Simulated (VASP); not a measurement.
Input of a VASP 6.6.1 run:

File INCAR:

```
ALGO = Normal
EDIFF = 1E-7
EDIFFG = -0.01
ENCUT = 500
GGA = PE
GGA_COMPAT = False
IBRION = 2
ISIF = 4
ISMEAR = 0
LASPH = True
LCHARG = False
LREAL = False
LWAVE = False
NELM = 120
NELMIN = 4
NSW = 50
PREC = Accurate
SIGMA = 0.02
```

KPOINTS

```
k-points
0
Gamma
  9 9 6
```

Contents of POSCAR:

```
CdSe
1.0
    4.5103905772      0.0000000000      0.0000000000
   -2.2551952886      3.9061128209      0.0000000000
    0.0000000000      0.0000000000      7.3628227474
Cd Se
2 2
Direct
    0.3333333333      0.6666666667      0.0046359461
    0.6666666667      0.3333333333      0.5046359461
    0.3333333333      0.6666666667      0.3803640539
    0.6666666667      0.3333333333      0.8803640539
```

Potentials or basis: VASP PAW PBE potentials, release 64 (Cd, Se).

Run with:

```sh
$ cat potpaw_PBE.64/Cd/POTCAR potpaw_PBE.64/Se/POTCAR > POTCAR
$ mpirun -np 1 vasp_std > vasp.out
```

(1) What does it give for the band gap on the k mesh?

Results:

(1) 0.35 eV.

Caveat: the relaxation stopped at its first step, so nothing moved; semilocal functionals underestimate gaps, and a narrow one can read as zero.

Run time: the PBE cell relaxation behind this (4 atoms in its input) took 4.4 min on one MPI rank of virtual AMD Turin. The host was shared with other jobs.
